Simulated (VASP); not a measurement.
Input of a VASP 6.6.1 run:

The input POSCAR:

```
PtSe2
1.0
    3.7240000000      0.0000000000      0.0000000000
   -1.8620000000      3.2250786037      0.0000000000
    0.0000000000      0.0000000000      5.0620000000
Pt Se
1 2
Direct
    0.0000000000      0.0000000000      0.0000000000
    0.6666666667      0.3333333333      0.7500000000
    0.3333333333      0.6666666667      0.2500000000
```

The input INCAR.step1:

```
ALGO     = Normal         # electronic algorithm
EDIFF    = 1E-5           # SCF threshold, eV
ENCUT    = 520            # plane-wave cutoff, eV
GGA      = PE             # functional
ISIF     = 2              # what is computed and relaxed
ISMEAR   = -1             # smearing method
LASPH    = True           # aspherical terms in the spheres
LREAL    = False          # projectors in reciprocal space
LWAVE    = True           # write WAVECAR
NBANDS   = 18             # bands
NELM     = 60             # most SCF steps
PREC     = Accurate       # precision mode
SIGMA    = 0.05           # smearing width, eV
```

Contents of INCAR.step2:

```
AEXX     = 0.25           # exact-exchange fraction
ALGO     = Normal         # electronic algorithm
EDIFF    = 1E-6           # SCF threshold, eV
ENCUT    = 520            # plane-wave cutoff, eV
GGA      = PE             # functional
HFSCREEN = 0.2            # screening, 1/A
ISIF     = 2              # what is computed and relaxed
ISMEAR   = -1             # smearing method
ISTART   = 1            
LASPH    = True           # aspherical terms in the spheres
LCHARG   = True           # write CHGCAR
LELF     = True           # ELF
LHFCALC  = True           # exact exchange
LREAL    = False          # projectors in reciprocal space
LVHAR    = True         
LWAVE    = False          # write WAVECAR
NBANDS   = 18             # bands
NELM     = 60             # most SCF steps
PREC     = Accurate       # precision mode
PRECFOCK = Normal       
SIGMA    = 0.05           # smearing width, eV
```

The input KPOINTS:

```
k-points
0
Gamma
  4 4 3
```

Potentials or basis: VASP PAW PBE potentials, release 64 (Pt, Se).

Command:

```sh
$ cat potpaw_PBE.64/Pt/POTCAR potpaw_PBE.64/Se/POTCAR > POTCAR
$ cp INCAR.step1 INCAR
$ mpirun -np 1 vasp_std > vasp.out
$ cp INCAR.step2 INCAR
$ mpirun -np 1 vasp_std > vasp.out
```

Task: What does it give for the pressure?

Result: 2.2 GPa.

Task: Predict the band gap on the k mesh.

Result: Zero (bands 11 and 12 overlap by 0.14 eV).

Forces on the atoms (eV/Å):
```
Pt   0.000  0.000  0.000
Se   0.000  0.000 -0.056
Se   0.000  0.000  0.056
```

Caveat: the k points lie up to 0.49 Å⁻¹ apart; the PAW data sets were made with another functional, which shifts forces and pressure a little; spin-orbit coupling is left out, which moves the levels of the heavy elements.

Timing: the VASP run behind this (3 atoms in its input) took 8.1 min of wall time on one MPI rank of Intel Xeon 6975P-C (Granite Rapids). The host was shared, so the time is rough.
